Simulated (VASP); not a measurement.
# Ge (I4/mmm) in VASP: notebook

The runs below take Ge through single point, with r2SCAN0, r2SCANh, PBE.

Everything below comes from runs of VASP 6.6.1. Logs are shortened: lines on timing, memory, paths and dates and some standing lists are left out, and cuts for length are marked.

**1. The cell of the first run**

Symmetry: I4/mmm, No. 139, tetragonal system. The conventional cell has a = 3.217 Å, b = 3.217 Å, c = 3.746 Å, α = 90.00°, β = 90.00°, γ = 90.00°. Ge (site symmetry 4/mmm) has 14 Ge at 2.95 to 3.75 Å within 3.9 Å.

**2. Single point, r2SCAN0**

Contents of POSCAR:

```
Ge
1.0
   -1.6084200000      1.6084200000      1.8731800000
    1.6084200000     -1.6084200000      1.8731800000
    1.6084200000      1.6084200000     -1.8731800000
Ge
1
Direct
    0.5000000000      0.5000000000      0.0000000000
```

Contents of INCAR.step1:

```
SYSTEM = Ge
PREC     = Accurate       ! precision mode
ENCUT    = 520            ! plane-wave cutoff, eV
EDIFF    = 1E-5           ! SCF threshold, eV
ISMEAR   = -1             ! smearing method
SIGMA    = 0.05           ! smearing width, eV
LREAL    = .False.        ! projectors in reciprocal space
LASPH    = .True.         ! aspherical terms in the spheres
NELM     = 60             ! most SCF steps
ALGO     = Normal         ! electronic algorithm
ISIF     = 2              ! what is computed and relaxed
LWAVE    = .True.         ! write WAVECAR
NBANDS   = 13             ! bands
GGA      = PE             ! functional
```

Contents of INCAR.step2:

```
SYSTEM = Ge
PREC     = Accurate       ! precision mode
ENCUT    = 520            ! plane-wave cutoff, eV
EDIFF    = 1E-7           ! SCF threshold, eV
ISMEAR   = -1             ! smearing method
SIGMA    = 0.05           ! smearing width, eV
LREAL    = .False.        ! projectors in reciprocal space
LASPH    = .True.         ! aspherical terms in the spheres
NELM     = 60             ! most SCF steps
ALGO     = Normal         ! electronic algorithm
ISIF     = 2              ! what is computed and relaxed
LWAVE    = .False.        ! write WAVECAR
LCHARG   = .True.         ! write CHGCAR
METAGGA  = R2SCAN         ! meta-GGA
LHFCALC  = .True.         ! exact exchange
AEXX     = 0.25           ! exact-exchange fraction
LMIXTAU  = .True.       
PRECFOCK = Normal       
LELF     = .True.         ! ELF
LVHAR    = .True.       
NBANDS   = 13             ! bands
ISTART   = 1
```

Contents of KPOINTS:

```
Automatic mesh
0
Gamma
  6 6 6
  0 0 0
```

Potentials or basis: VASP PAW PBE potentials, release 64 (Ge_d).

The run is started by

```
cat potpaw_PBE.64/Ge_d/POTCAR > POTCAR
cp INCAR.step1 INCAR
mpirun -np 1 vasp_std > vasp.out
cp INCAR.step2 INCAR
mpirun -np 1 vasp_std > vasp.out
```

OUTCAR:

```text
SYSTEM = Ge
   PREC = Accurate
   ENCUT = 520
   EDIFF = 1E-7
   ISMEAR = -1
   LREAL = .False.
   LASPH = .True.
   NELM = 60
   ISIF = 2
   METAGGA = R2SCAN
   LHFCALC = .True.
   AEXX = 0.25
   PRECFOCK = Normal
   ISTART = 1

 ion  position               nearest neighbor table
   1  0.500  0.500  0.000-

  LATTYP: Found a body centered tetragonal cell.
 ALAT       =     3.2168400000
 C/A-ratio  =     1.1646087465

  Lattice vectors:

 A1 = (  -1.6084200000,   1.6084200000,   1.8731800000)
 A2 = (   1.6084200000,  -1.6084200000,   1.8731800000)
 A3 = (   1.6084200000,   1.6084200000,  -1.8731800000)

Analysis of symmetry for initial positions (statically):
=====================================================================
 Subroutine PRICEL returns:
 Original cell was already a primitive cell.

 Routine SETGRP: Setting up the symmetry group for a
 body centered tetragonal supercell.

 Subroutine GETGRP returns: Found 16 space group operations
 (whereof 16 operations were pure point group operations)
 out of a pool of 16 trial point group operations.

The static configuration has the point symmetry D_4h.

Analysis of symmetry for dynamics (positions and initial velocities):
=====================================================================
 Subroutine PRICEL returns:
 Original cell was already a primitive cell.

 Routine SETGRP: Setting up the symmetry group for a
 body centered tetragonal supercell.

 Subroutine GETGRP returns: Found 16 space group operations
 (whereof 16 operations were pure point group operations)
 out of a pool of 16 trial point group operations.

The dynamic configuration has the point symmetry D_4h.

 Subroutine INISYM returns: Found 16 space group operations
 (whereof 16 operations are pure point group operations),
 and found     1 'primitive' translations

----------------------------------------------------------------------------------------

                                     Primitive cell

  volume of cell :      19.3838

  direct lattice vectors                    reciprocal lattice vectors
    -1.608420000  1.608420000  1.873180000     0.000000000  0.310864078  0.266925763
     1.608420000 -1.608420000  1.873180000     0.310864078  0.000000000  0.266925763
     1.608420000  1.608420000 -1.873180000     0.310864078  0.310864078  0.000000000

  length of vectors
     2.946664743  2.946664743  2.946664743     0.409738743  0.409738743  0.439628195

  position of ions in fractional coordinates (direct lattice)
     0.500000000  0.500000000  0.000000000

  ion indices of the primitive-cell ions
   primitive index   ion index
                 1           1

----------------------------------------------------------------------------------------

 KPOINTS: Automatic mesh

Automatic generation of k-mesh.
 Grid dimensions read from file:
 generate k-points for:    6    6    6

 Generating k-lattice:

  Cartesian coordinates                     Fractional coordinates (reciprocal lattice)
     0.000000000  0.051810680  0.044487627     0.166666667  0.000000000  0.000000000
     0.051810680  0.000000000  0.044487627     0.000000000  0.166666667  0.000000000
     0.051810680  0.051810680  0.000000000     0.000000000  0.000000000  0.166666667

  Length of vectors
     0.068289791  0.068289791  0.073271366

  Shift w.r.t. Gamma in fractional coordinates (k-lattice)
     0.000000000  0.000000000  0.000000000

 Subroutine IBZKPT returns following result:
 ===========================================

 Found     30 irreducible k-points:

 Following reciprocal coordinates:
            Coordinates               Weight
  0.000000  0.000000  0.000000      1.000000
  0.166667  0.000000  0.000000      8.000000
  0.333333 -0.000000  0.000000      8.000000
  0.500000 -0.000000  0.000000      4.000000
  0.166667  0.166667  0.000000      8.000000
  0.333333  0.166667  0.000000     16.000000
[... 16 lines left out ...]
 -0.333333 -0.333333  0.166667      8.000000
 -0.166667 -0.333333  0.166667      8.000000
 [... further k-points ...]
   k-points           NKPTS =     30   k-points in BZ     NKDIM =    216   number of bands    NBANDS=     13
   number of dos      NEDOS =    301   number of ions     NIONS =      1
   total plane-waves  NPLWV =  13824
   dimension x,y,z NGX =    24 NGY =   24 NGZ =   24
   dimension x,y,z NGXF=    48 NGYF=   48 NGZF=   48
   ions per type =               1
   NGX,Y,Z   is equivalent  to a cutoff of  13.54, 13.54, 13.54 a.u.
   NGXF,Y,Z  is equivalent  to a cutoff of  27.08, 27.08, 27.08 a.u.
 SYSTEM =  Ge
   PREC   = accura    normal or accurate (medium, high low for compatibility)
   ISTART =      1    job   : 0-new  1-cont  2-samecut
   ICHARG =      0    charge: 1-file 2-atom 10-const
   ISPIN  =      1    spin polarized calculation?
   LNONCOLLINEAR =      F non collinear calculations
   LSORBIT =      F    spin-orbit coupling
   LASPH  =      T    aspherical Exc in radial PAW
   ENCUT  =  520.0 eV  38.22 Ry    6.18 a.u.   5.48  5.48  5.48*2*pi/ulx,y,z
   NELM   =     60;   NELMIN=  2; NELMDL=  0     # of ELM steps
   EDIFF  = 0.1E-06   stopping-criterion for ELM
   LREAL  =      F    real-space projection
   EDIFFG = 0.1E-05   stopping-criterion for IOM
   NSW    =      0    number of steps for IOM
   IBRION =     -1    ionic relax: 0-MD 1-quasi-New 2-CG
   NFREE  =      0    steps in history (QN), initial steepest desc. (CG)
   ISIF   =      2    stress and relaxation
   ISYM   =      3    0-nonsym 1-usesym 2-fastsym
   POTIM  = 0.5000    time-step for ionic-motion
   TEBEG  =    0.0;   TEEND  =   0.0 temperature during run
   PSTRESS=    0.0 pullay stress
   NELECT =      14.0000    total number of electrons
   NUPDOWN=      -1.0000    fix difference up-down
   EMIN   =  10.00;   EMAX   =-10.00  energy-range for DOS
   EFERMI =   0.00;   METHOD = LEGACY
   ISMEAR =    -1;   SIGMA  =   0.05  broadening in eV -4-tet -1-fermi 0-gaus
   EFERMI_NEDOS =   21; number of points for ismear=-14 and -15
   IALGO  =     38    algorithm
   IMIX   =      1    mixing-type and parameters
     AMIX     =   0.40;   BMIX     =  1.00
     AMIX_MAG =   1.60;   BMIX_MAG =  1.00
  volume/ion in A,a.u.               =      19.38       130.81
  Fermi-wavevector in a.u.,A,eV,Ry     =   1.468829  2.775685 29.354024  2.157460
  Thomas-Fermi vector in A             =   2.584280
   LORBIT       =      0    0 simple, 1 ext, 2 COOP (PROOUT), +10 PAW based schemes
   METAGGA = R2SCAN    functional components
   LHFCALC =     T    Hartree Fock is set to
   PRECFOCK=normal    Normal, Fast or Accurate (Low or Medium for compatibility)
   ENCUT4O =  -1.0   cutoff for four orbital integrals eV
   NKREDX  =     1    reduce k-point grid by
   NKREDY  =     1    reduce k-point grid by
   NKREDZ  =     1    reduce k-point grid by
   AEXX    =    0.2500 exact exchange contribution
   HFSCREEN=    0.0000 screening length (either q_TF or 0.3 A-1)
   HFSCREENC=   0.0000 screening length for correlation (either q_TF or 0.3 A-1)
   ENCUTFOCK=  -1.0 apply spherical cutoff to Coloumb kernel
   IVDW    =     0    specifies the selected vdW correction
   LEPSILON=     F    determine dielectric tensor
   LRPA    =     F    only Hartree local field effects (RPA)
 non-spin polarized calculation
  energy-cutoff  :      520.00
  volume of cell :       19.38
 maximum number of plane-waves:       532
 NGX is ok and might be reduce to    24

 number of electron      13.9999999 magnetization

 Free energy of the ion-electron system (eV)
  ---------------------------------------------------
  ext. energy  EPLUGINS =         0.00000000
  ---------------------------------------------------
  free energy    TOTEN  =       -12.32435638 eV

  energy without entropy =      -12.32314265  energy(sigma->0) =      -12.32374952

 E-fermi :   6.6569     XC(G=0):  -9.5671

 val. band max:        6.0521528097   @ k =  -0.1667  -0.3333   0.1667
 cond. band min:       6.7176016191   @ k =   0.3333   0.3333   0.1667
 fundamental gap:      0.6654488093
 Fermi energy:         6.6568648323

 k-point     1 :       0.0000    0.0000    0.0000
  band No.  band energies     occupation
      1     -22.7484      2.00000
      2     -22.7484      2.00000
      3     -22.7260      2.00000
      4     -22.6918      2.00000
      5     -22.6545      2.00000
      6      -9.0877      2.00000
      7      16.7187      0.00000
      8      17.0938      0.00000
      9      17.0939      0.00000
     10      22.0648      0.00000
     11      22.0649      0.00000
     12      23.6375      0.00000
     13      23.7931      0.00000

 k-point     2 :       0.1667    0.0000    0.0000
  band No.  band energies     occupation
      1     -22.7445      2.00000
      2     -22.7397      2.00000
      3     -22.7081      2.00000
      4     -22.6928      2.00000
      5     -22.6599      2.00000
      6      -8.2916      2.00000
      7      11.8632      0.00000
      8      15.4000      0.00000
      9      16.4204      0.00000
     10      20.5794      0.00000
     11      21.5612      0.00000
     12      23.4817      0.00000
     13      24.4814      0.00000

 k-point     3 :       0.3333   -0.0000    0.0000
  band No.  band energies     occupation
      1     -22.7549      2.00000
      2     -22.7348      2.00000
      3     -22.6919      2.00000
      4     -22.6629      2.00000
      5     -22.6536      2.00000
      6      -5.9165      2.00000
      7       4.3884      2.00000
      8      13.4815      0.00000
      9      15.6408      0.00000
     10      19.0392      0.00000
     11      19.4092      0.00000
     12      23.0408      0.00000
     13      27.2872      0.00000
[... 305 lines left out ...]
 k-point    23 :      -0.3333   -0.3333    0.1667
  band No.  band energies     occupation
      1     -22.7355      2.00000
      2     -22.7177      2.00000
      3     -22.7055      2.00000
      4     -22.6552      2.00000
      5     -22.6429      2.00000
      6      -2.8654      2.00000
      7       4.3105      2.00000
      8       5.5491      2.00000
      9      13.3575      0.00000
     10      18.1905      0.00000
     11      18.2172      0.00000
     12      22.0175      0.00000
     13      30.6973      0.00000

 k-point    24 :      -0.1667   -0.3333    0.1667
  band No.  band energies     occupation
      1     -22.7316      2.00000
      2     -22.7225      2.00000
      3     -22.6920      2.00000
      4     -22.6861      2.00000
      5     -22.6548      2.00000
      6      -5.5969      2.00000
      7       6.0522      1.99999
      8      11.1055      0.00000
      9      13.0733      0.00000
     10      18.0689      0.00000
     11      21.5110      0.00000
     12      23.4703      0.00000
     13      24.9782      0.00000

 [... further k-points ...]

------------------------ aborting loop because EDIFF is reached ----------------------------------------

  FORCE on cell =-STRESS in cart. coord.  units (eV):
  Direction    XX          YY          ZZ          XY          YZ          ZX
  --------------------------------------------------------------------------------------
  -------------------------------------------------------------------------------------
  Total        0.0796698      0.0796698     -1.2198985      0.0000000      0.0000000      0.0000000
  in kB        6.5851518      6.5851518   -100.8314114      0.0000000      0.0000000      0.0000000
  external PRESSURE =     -29.2203693 kB  Pullay stress =       0.0000000 kB

 VOLUME and BASIS-vectors are now :
 -----------------------------------------------------------------------------
  energy-cutoff  :      520.00
  volume of cell :       19.38
      direct lattice vectors                 reciprocal lattice vectors
    -1.608420000  1.608420000  1.873180000     0.000000000  0.310864078  0.266925763
     1.608420000 -1.608420000  1.873180000     0.310864078  0.000000000  0.266925763
     1.608420000  1.608420000 -1.873180000     0.310864078  0.310864078  0.000000000

 POSITION                                       TOTAL-FORCE (eV/Angst)
 -----------------------------------------------------------------------------------
      0.00000      0.00000      1.87318        -0.000000     -0.000000     -0.000000
 -----------------------------------------------------------------------------------
    total drift:                                0.000000     -0.000000     -0.000000

  FREE ENERGIE OF THE ION-ELECTRON SYSTEM (eV)
  ---------------------------------------------------
  free  energy   TOTEN  =       -12.3243563849 eV

  energy  without entropy=      -12.3231426461  energy(sigma->0) =      -12.32374952
```

Wall time 22 min (1 thread of AMD EPYC 9R45 (Zen 5), shared host); peak memory 0.13 GiB.

What came out:

```
Free energy            : -12.3244 eV
Pressure               : -2.9 GPa
Band gap on the k mesh : zero (bands 7 and 8 overlap by 13.93 eV)
```

Levels at points of the mesh, in eV from the Fermi level:
| k point | band 3 | band 4 | band 5 | band 6 | band 7 | band 8 | band 9 | band 10 | band 11 | band 12 |
| --- | --- | --- | --- | --- | --- | --- | --- | --- | --- | --- |
| (0.00, 0.00, 0.00) | -29.38 | -29.35 | -29.31 | -15.74 | 10.06 | 10.44 | 10.44 | 15.41 | 15.41 | 16.98 |
| (0.50, 0.00, 0.00) | -29.35 | -29.32 | -29.28 | -9.58 | -6.98 | 6.12 | 8.66 | 11.69 | 11.99 | 17.61 |
| (0.50, 0.50, 0.00) | -29.32 | -29.30 | -29.27 | -8.27 | -6.38 | 3.87 | 5.66 | 8.85 | 9.01 | 24.89 |
| (0.50, 0.50, 0.50) | -29.30 | -29.28 | -29.28 | -4.32 | -3.56 | 0.98 | 0.98 | 5.29 | 5.91 | 28.79 |

Caveat: the k points lie up to 0.43 Å⁻¹ apart, too coarse for converged energies and pressures of a metal; the PAW data sets were made with another functional, which shifts forces and pressure a little.

**3. Single point, r2SCANh**

POSCAR is that of step 2.

Contents of INCAR.step1:

```
SYSTEM = Ge
PREC = Accurate
ENCUT = 520
EDIFF = 1E-5
ISMEAR = -1
SIGMA = 0.05
LREAL = .FALSE.
LASPH = .TRUE.
NELM = 100
ALGO = Normal
ISIF = 2
LWAVE = .TRUE.
LCHARG = .FALSE.
GGA = PE
NBANDS = 13
```

Contents of INCAR.step2:

```
SYSTEM = Ge
PREC = Accurate
ENCUT = 520
EDIFF = 1E-7
ISMEAR = -1
SIGMA = 0.05
LREAL = .FALSE.
LASPH = .TRUE.
NELM = 100
ALGO = Normal
ISIF = 2
LWAVE = .FALSE.
LCHARG = .FALSE.
METAGGA = R2SCAN
LHFCALC = .TRUE.
AEXX = 0.1
LMIXTAU = .TRUE.
PRECFOCK = Normal
ISTART = 1
NBANDS = 13
```

Contents of KPOINTS:

```
regular mesh
0
G
  6 6 6
  0 0 0
```

Potentials or basis: VASP PAW PBE potentials, release 64 (Ge_d).

The run is started by

```
cat potpaw_PBE.64/Ge_d/POTCAR > POTCAR
cp INCAR.step1 INCAR
mpirun -np 1 vasp_std > vasp.out
cp INCAR.step2 INCAR
mpirun -np 1 vasp_std > vasp.out
```

It took 20 min on 1 thread of AMD EPYC 9R45 (Zen 5), shared host; peak memory 0.13 GiB.

Results (log left out):

| Property | Result |
| --- | --- |
| Free energy | -12.8798 eV |
| Pressure | -2.0 GPa |
| Band gap on the k mesh | zero (bands 7 and 8 overlap by 12.75 eV) |

Stress tensor (GPa, compression positive):
```
 1.53  0.00  0.00
 0.00  1.53  0.00
 0.00  0.00 -9.06
```

Levels at points of the mesh, in eV from the Fermi level:
```tsv
k point	band 3	band 4	band 5	band 6	band 7	band 8	band 9	band 10	band 11	band 12
(0.00, 0.00, 0.00)	-27.05	-27.01	-26.97	-14.49	9.44	9.79	9.79	14.86	14.86	16.51
(0.50, 0.00, 0.00)	-27.01	-26.98	-26.94	-8.69	-6.17	5.64	8.13	11.28	11.55	17.17
(0.50, 0.50, 0.00)	-26.98	-26.97	-26.93	-7.46	-5.62	3.49	5.23	8.48	8.67	24.31
(0.50, 0.50, 0.50)	-26.96	-26.94	-26.94	-3.84	-3.04	0.82	0.82	5.11	5.73	28.14
```

Caveat: the k points lie up to 0.43 Å⁻¹ apart, too coarse for converged energies and pressures of a metal; the PAW data sets were made with another functional, which shifts forces and pressure a little.

**4. Single point, PBE**

Contents of INCAR:

```
ALGO = Normal
EDIFF = 1E-6
ENCUT = 500
GGA = PE
GGA_COMPAT = F
ISIF = 2
ISMEAR = 0
LASPH = T
LCHARG = T
LELF = T
LREAL = F
LVHAR = T
LWAVE = F
NBANDS = 13
NELM = 120
PREC = Accurate
SIGMA = 0.022
```

Contents of KPOINTS:

```
k-points
0
Gamma
  12 12 12
```

POSCAR is that of step 3.

The run is started by

```
cat potpaw_PBE.64/Ge_d/POTCAR > POTCAR
mpirun -np 1 vasp_std > vasp.out
```

It took 22 s on 1 thread of Intel Xeon (Emerald Rapids), shared host; peak memory 0.16 GiB.

It converged, with:

| Quantity | Value |
| --- | --- |
| Free energy | -4.1834 eV |
| Pressure | 0.7 GPa |
| Band gap on the k mesh | zero (bands 7 and 8 overlap by 11.31 eV) |

Stress tensor (GPa, compression positive):
```
0.36 0.00 0.00
0.00 0.36 0.00
0.00 0.00 1.32
```

Levels at points of the mesh, in eV from the Fermi level:
```
           k point  band 3  band 4  band 5  band 6  band 7  band 8  band 9  band 10  band 11  band 12
(0.00, 0.00, 0.00)  -24.80  -24.77  -24.73  -13.04    8.51    8.81    8.81    13.83    13.83    15.21
(0.50, 0.00, 0.00)  -24.77  -24.73  -24.70   -7.81   -5.40    5.04    7.27    10.25    10.66    15.69
(0.50, 0.50, 0.00)  -24.74  -24.72  -24.69   -6.74   -4.86    3.08    4.57     7.68     7.83    22.46
(0.50, 0.50, 0.50)  -24.72  -24.70  -24.70   -3.62   -2.49    0.69    0.69     4.42     5.21    26.42
```

**5. Single point, PBE**

Contents of INCAR:

```
SYSTEM = Ge
ALGO = Normal
EDIFF = 1E-6
ENCUT = 500
GGA = PE
GGA_COMPAT = .FALSE.
ISIF = 2
ISMEAR = -1
LASPH = .TRUE.
LCHARG = .TRUE.
LELF = .TRUE.
LREAL = .FALSE.
LVHAR = .TRUE.
LWAVE = .FALSE.
NBANDS = 13
NELM = 120
PREC = Accurate
SIGMA = 0.03
```

Contents of KPOINTS:

```
k-points
0
G
  7 7 7
  0 0 0
```

POSCAR is that of step 4.

The run is started by

```
cat potpaw_PBE.64/Ge_d/POTCAR > POTCAR
mpirun -np 1 vasp_std > vasp.out
```

Wall time 14 s (1 thread of Intel Xeon (Emerald Rapids), shared host); peak memory 0.14 GiB.

Results (log left out):

| Item | Value |
| --- | --- |
| Free energy | -4.2044 eV |
| Pressure | 0.5 GPa |
| Band gap on the k mesh | zero (bands 7 and 8 overlap by 10.99 eV) |

Stress tensor (GPa, compression positive):
```
 1.86  0.00  0.00
 0.00  1.86  0.00
 0.00  0.00 -2.17
```

Levels at points of the mesh, in eV from the Fermi level:
```
           k point  band 5  band 6  band 7  band 8  band 9  band 10
(0.00, 0.00, 0.00)  -24.78  -13.09    8.46    8.76    8.76    13.78
```

Caveat: the k points lie up to 0.37 Å⁻¹ apart, too coarse for converged energies and pressures of a metal.

**6. Summary**

| level | k mesh | cutoff (eV) | smearing | grid for exact exchange (PRECFOCK) | share of exact exchange | gap on the mesh (eV) | pressure (GPa) |
| --- | --- | --- | --- | --- | --- | --- | --- |
| r2SCAN0 | 6 × 6 × 6 | 520 | fermi-dirac 0.05 eV | Normal | 0.25 | none | -2.9 |
| r2SCANh | 6 × 6 × 6 | 520 | fermi-dirac 0.05 eV | Normal | 0.1 | none | -2.0 |
| PBE | 12 × 12 × 12 | 500 | gaussian 0.022 eV | - | - | none | 0.7 |
| PBE | 7 × 7 × 7 | 500 | fermi-dirac 0.03 eV | - | - | none | 0.5 |

Alike in all rows: task single point; potentials or basis VASP PAW PBE potentials, release 64 (Ge_d); no spin polarisation; cell as given.

Caveats: some runs use coarse meshes; the PAW data sets were made with another functional, which shifts forces and pressure a little (at least some runs).

Absolute energies hang on the potentials; compare differences alone.

The gap in the log of VASP goes by the Fermi energy; the results here count the filled bands.